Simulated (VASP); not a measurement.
A run of VASP 6.6.1:

INCAR

```
PREC = Accurate ; ENCUT = 1000
EDIFF = 1E-6 ; ISMEAR = -1
SIGMA = 0.05 ; LREAL = False
LASPH = True ; NELM = 300
ALGO = All ; ISIF = 2
LWAVE = False ; LCHARG = False
GGA = PS ; NBANDS = 24
GGA_COMPAT = False ; LMAXMIX = 6
ISEARCH = 1 ; KPAR = 4
```

File KPOINTS:

```
regular mesh
0
Gamma
  6 6 6
```

Contents of POSCAR:

```
LiGdSe2
1.0
    2.1802993743      1.2587964307      6.8677435698
   -2.1802993743      1.2587964307      6.8677435698
    0.0000000000     -2.5175928614      6.8677435698
Li Gd Se
1 1 2
Direct
    0.5000000000      0.5000000000      0.5000000000
    0.0000000000      0.0000000000      0.0000000000
    0.7516470200      0.7516470200      0.7516470200
    0.2483529800      0.2483529800      0.2483529800
```

Potentials or basis: VASP PAW PBE potentials, release 64 (Li_sv, Gd, Se).

Launch:

```console
$ cat potpaw_PBE.64/Li_sv/POTCAR potpaw_PBE.64/Gd/POTCAR potpaw_PBE.64/Se/POTCAR > POTCAR
$ mpirun -np 4 vasp_std > vasp.out
```

Hardware: 4 MPI ranks on Intel(R) Xeon(R) Platinum 8259CL CPU @ 2.50GHz (Skylake/Cascade Lake), with other jobs on the host.

Q: Estimate the wall time of this run.

A: Run time: 31 min on 4 MPI ranks on Intel(R) Xeon(R) Platinum 8259CL CPU @ 2.50GHz (Skylake/Cascade Lake) (shared host), peak memory 1.4 GiB a rank. Counts: scf iterations 95, k points 32.
